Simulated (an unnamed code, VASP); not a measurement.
**AlNi: VASP beside the unnamed code**

File INCAR:

```
SYSTEM = AlNi
PREC = Accurate
ENCUT = 520
EDIFF = 1E-7
ISMEAR = 0
SIGMA = 0.1
LREAL = .FALSE.
LASPH = .TRUE.
NELM = 60
ALGO = Normal
ISIF = 2
LWAVE = .FALSE.
LCHARG = .FALSE.
LDIPOL = .TRUE.
IDIPOL = 3
DIPOL = 0.5 0.5 0.500
GGA = PS
NBANDS = 36
```

The input KPOINTS:

```
regular mesh
0
G
  12 12 1
  0 0 0
```

Contents of POSCAR:

```
AlNi
1.0
    2.8621655562      0.0000000000      0.0000000000
    0.0000000000      2.8621655562      0.0000000000
    0.0000000000      0.0000000000     32.0175794467
Ni Al
4 4
Direct
    0.5000000000      0.5000000000      0.3435612620
    0.5000000000      0.5000000000      0.4329548266
    0.5000000000      0.5000000000      0.5223483911
    0.5000000000      0.5000000000      0.6117419557
    0.0000000000      0.0000000000      0.3882580443
    0.0000000000      0.0000000000      0.4776516089
    0.0000000000      0.0000000000      0.5670451734
    0.0000000000      0.0000000000      0.6564387380
```

Input for the unnamed code:

```yaml
crystal:
  lattice:
    - [2.8621655562, 0.0, 0.0]
    - [0.0, 2.8621655562, 0.0]
    - [0.0, 0.0, 32.0175794467]
  atoms:
    - { symbol: Ni, position: [0.5, 0.5, 0.343561262] }
    - { symbol: Al, position: [0.0, 0.0, 0.3882580443] }
    - { symbol: Ni, position: [0.5, 0.5, 0.4329548266] }
    - { symbol: Al, position: [0.0, 0.0, 0.4776516089] }
    - { symbol: Ni, position: [0.5, 0.5, 0.5223483911] }
    - { symbol: Al, position: [0.0, 0.0, 0.5670451734] }
    - { symbol: Ni, position: [0.5, 0.5, 0.6117419557] }
    - { symbol: Al, position: [0.0, 0.0, 0.656438738] }
basis:
  ecutwfc: 420
kpoints:
  mp_grid: { grid: [12, 12, 1] }
hamiltonian:
  xc: pbesol
scf:
  occupations: { method: gaussian, width: 0.1 }
output:
  forces: true
  stress: true
  eigenvalues: true
efield:
  axis: 3
  dipole_correction: true
  ramp_width: 0.04
```

Alike in both runs: task single point; functional PBEsol; k mesh 12 × 12 × 1; occupations gaussian, width 0.1 eV; no spin polarisation.

```csv
,VASP,unnamed code
version,VASP 6.6.1,unnamed code
potentials or method,"VASP PAW PBE potentials, release 64 (Ni, Al)","scalar-relativistic, plane waves, PAW"
plane-wave cutoff (eV),520,420
valence electrons in the cell,52,84
```

|  | VASP | unnamed code | unnamed code less VASP |
| --- | --- | --- | --- |
| gap on the k mesh at the Fermi level (eV) | none | none | - |
| rms of the force components (eV/Å) | 0.280 | 0.285 | +0.0052 |

VASP's potentials were made for PBE, not for PBEsol. A gap of «none» marks a metal or a gap that the smearing closes. VASP's potentials hold 52 valence electrons a cell and the unnamed code's 84, so a difference there can come from the potentials and not from the codes.

Cost of the runs:

|  | VASP | unnamed code |
| --- | --- | --- |
| wall time | not given | 38 s |
| run on | 1 core | 1 thread |
| processor | Intel Xeon 8259CL | Arm Neoverse V2 |
| launch command | `mpirun -np 1 vasp_std > vasp.out` | `dft run input.yaml --threads 1 --pin off --max-ram 2560MiB --backend cpu --events-out ev --progress --plain --runs-dir out` |

Each run was timed once on a shared host, so it is rough. A time includes anything else that the run computed. The unnamed code was a development build.
